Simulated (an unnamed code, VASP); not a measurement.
# Two plane-wave programs on V

The input INCAR:

```
ALGO     = Fast           # electronic algorithm
EDIFF    = 1E-6           # SCF threshold, eV
ENCUT    = 520            # plane-wave cutoff, eV
GGA      = PE             # functional
ISIF     = 2              # what is computed and relaxed
ISMEAR   = 0              # smearing method
LASPH    = T              # aspherical terms in the spheres
LCHARG   = T              # write CHGCAR
LELF     = T              # ELF
LREAL    = F              # projectors in reciprocal space
LVHAR    = T            
LWAVE    = F              # write WAVECAR
NBANDS   = 12             # bands
NELM     = 100            # most SCF steps
PREC     = Accurate       # precision mode
SIGMA    = 0.05           # smearing width, eV
```

The input KPOINTS:

```
k-points
0
Gamma
  20 20 20
```

The input POSCAR:

```
V
1.0
   -1.4983961038      1.4983961038      1.4983961038
    1.4983961038     -1.4983961038      1.4983961038
    1.4983961038      1.4983961038     -1.4983961038
V
1
Direct
    0.0000000000      0.0000000000      0.0000000000
```

Input for the unnamed code:

```yaml
crystal:
  lattice:
    - [-1.4983961038, 1.4983961038, 1.4983961038]
    - [1.4983961038, -1.4983961038, 1.4983961038]
    - [1.4983961038, 1.4983961038, -1.4983961038]
  atoms:
    - { symbol: V, position: [0.0, 0.0, 0.0] }
basis:
  ecutwfc: 420
  ecutrho_ratio: 4
kpoints:
  mp_grid: { grid: [20, 20, 20] }
hamiltonian:
  xc: pbe
scf:
  occupations: { method: gaussian, width: 0.05 }
output:
  forces: true
  stress: true
  eigenvalues: true
```

Alike in both runs: task single point; functional PBE; k mesh 20 × 20 × 20; occupations gaussian, width 0.05 eV; no spin polarisation.

```csv
,VASP,unnamed code
version,VASP 6.6.1,unnamed code
potentials or method,"VASP PAW PBE potentials, release 64 (V_sv)","scalar-relativistic, plane waves, PAW"
plane-wave cutoff (eV),520,420
valence electrons in the cell,13,13
```

```csv
,VASP,unnamed code,unnamed code less VASP
gap on the k mesh at the Fermi level (eV),none,none,-
pressure (GPa),0.4,0.0,-0.38
```

A gap of «none» marks a metal or a gap that the smearing closes.
